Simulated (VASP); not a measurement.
Crystal: KBr.

```
CELL_PARAMETERS angstrom
0.00000 3.49378 3.26016
3.49378 0.00000 3.26016
3.49378 3.49378 0.00000
ATOMIC_POSITIONS crystal
K 0.00000 0.00000 0.00000
Br 0.50000 0.50000 0.50000
```

This cell differs from its parent crystal: epitaxial xy strain +5.8%.

Base run:

- Program: VASP 6.6.1
- Functional: r2SCAN
- Potentials or basis: VASP PAW PBE potentials, release 64 (K_sv, Br)
- Cutoff: 520 eV
- k mesh: 6 × 6 × 6
- Occupations: gaussian, width 0.01 eV
- Spin: no spin polarisation

Its results: band gap on the k mesh 4.79 eV; pressure -1.1 GPa.

**Question.** The run is repeated on the same cell with these changes: functional from r2SCAN to PBE; occupations from gaussian, width 0.01 eV to fermi-dirac, width 0.02 eV. What comes out?

**Answer.** Band gap on the k mesh 4.17 eV; pressure -0.4 GPa.

Caveats: the PAW data sets were made with another functional, which shifts forces and pressure a little (at least some runs).

Wall-clock times with 2 atoms in the input: PBE single point, 24 s; r2SCAN single point, 95 s. They ran on one MPI rank of Intel Xeon Platinum 8559C (Emerald Rapids). Launch command: `mpirun -np 1 vasp_std > vasp.out`. This isn't a like-for-like benchmark. The hosts were shared with other jobs.
